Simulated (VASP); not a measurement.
A run of VASP 6.6.1 is set up as follows.

File INCAR:

```
SYSTEM = AcSe
ALGO = Normal
EDIFF = 1E-6
ENCUT = 500
GGA = CA
GGA_COMPAT = .False.
ISIF = 2
ISMEAR = 0
LASPH = .True.
LCHARG = .False.
LMAXMIX = 6
LREAL = .False.
LWAVE = .False.
NBANDS = 16
NELM = 200
PREC = Accurate
SIGMA = 0.05
```

File KPOINTS:

```
k-points
0
Gamma
  10 10 10
  0 0 0
```

POSCAR

```
AcSe
1.0
    0.0000000000      3.1571268150      3.1571268150
    3.1571268150      0.0000000000      3.1571268150
    3.1571268150      3.1571268150      0.0000000000
Ac Se
1 1
Direct
    0.5000000000      0.5000000000      0.5000000000
    0.0000000000      0.0000000000      0.0000000000
```

Potentials or basis: VASP PAW LDA potentials, release 64 (Ac, Se).

Command:

```console
$ cat potpaw_LDA.64/Ac/POTCAR potpaw_LDA.64/Se/POTCAR > POTCAR
$ mpirun -np 1 vasp_std > vasp.out
```

**Question.** What does it give for the pressure?

**Answer.** -3.9 GPa.

**Question.** What does it give for the band gap on the k mesh?

**Answer.** Zero (an odd number of electrons rules out a gap without spin polarisation).

Caveat: the cell stands under tension; spin-orbit coupling is left out, which moves the levels of the heavy elements; an odd number of electrons without spin polarisation forces a metal; a magnetic or distorted state may lie lower.

Run time: the LDA single point behind this (2 atoms in its input) needed 45 s (wall time) on one MPI rank of Intel Xeon 8259CL. The host was shared with other jobs, which can slow a run.
